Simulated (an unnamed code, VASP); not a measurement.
## One calculation of SiC, two programs

The input INCAR:

```
SYSTEM = SiC
PREC = Accurate
ENCUT = 600
EDIFF = 1E-7
ISMEAR = 0
SIGMA = 0.02
LREAL = .False.
LASPH = .True.
NELM = 80
ALGO = Normal
ISIF = 3
LWAVE = .False.
LCHARG = .False.
IBRION = 2
NSW = 100
EDIFFG = -0.002
```

Contents of KPOINTS:

```
regular mesh
0
Gamma
  10 10 10
  0 0 0
```

File POSCAR:

```
SiC
1.0
    0.0000000000      2.1769966200      2.1769966200
    2.1769966200      0.0000000000      2.1769966200
    2.1769966200      2.1769966200      0.0000000000
Si C
1 1
Direct
    0.7500000000      0.7500000000      0.7500000000
    0.0000000000      0.0000000000      0.0000000000
```

Input for the unnamed code:

```yaml
crystal:
  lattice:
    - [0.0, 2.17699662, 2.17699662]
    - [2.17699662, 0.0, 2.17699662]
    - [2.17699662, 2.17699662, 0.0]
  atoms:
    - { symbol: Si, position: [0.75, 0.75, 0.75] }
    - { symbol: C, position: [0.0, 0.0, 0.0] }
basis:
  ecutwfc: 600.0
kpoints:
  mp_grid: { grid: [10, 10, 10] }
hamiltonian:
  xc: lda
  pseudopotentials: { kind: paw, paw: { folder: soft_1 } }
scf:
  occupations: { method: gaussian, width: 0.02 }
output:
  forces: true
  stress: true
  eigenvalues: true
  write_density: true
  write_potential: true
  elf: true
  volumetric_format: npy
relax:
  adjacent_minimum: "off"
  f_tol: 0.002
  max_steps: 80
  cell: { stress_tol: 0.02 }
```

Alike in both runs: task relaxation of cell and atoms; functional LDA; k mesh 10 × 10 × 10; occupations gaussian, width 0.02 eV; no spin polarisation.

```csv
,VASP,unnamed code
version,VASP 6.6.1,unnamed code
potentials or method,"VASP PAW LDA potentials, release 64 (Si, C), cutoff 600 eV","scalar-relativistic, plane waves, PAW"
valence electrons in the cell,8,8
```

VASP gave:

- gap on the k mesh at the Fermi level, each at its own relaxed structure (eV): 1.29
- relaxed volume (Å³/atom): 10.15
- relaxed cell length with the largest relative difference (Å): 3.062

Which values does the unnamed code return?

gap on the k mesh at the Fermi level, each at its own relaxed structure (eV): 1.30; relaxed volume (Å³/atom): 10.14; relaxed cell length with the largest relative difference (Å): 3.061.

LDA's correlation is that of Perdew and Zunger in VASP and of Perdew and Wang (1992) in the unnamed code.

How long it took:

|  | unnamed code | VASP |
| --- | --- | --- |
| wall time | 5.3 s | not given |
| run on | 2 threads | 1 core |
| processor | Intel Xeon Platinum 8259CL (Skylake/Cascade Lake) | Intel Xeon Platinum 8259CL (Skylake/Cascade Lake) |
| launch command | `dft run input.yaml --threads 2 --pin off --max-ram 6144MiB --backend cpu --events-out ev --progress --plain --runs-dir out` | `mpirun -np 1 vasp_std > vasp.out` |

Each run was timed once on a shared host, so it is rough. The unnamed code's time covers its whole relaxation, of 5 steps. The unnamed code was a development build.
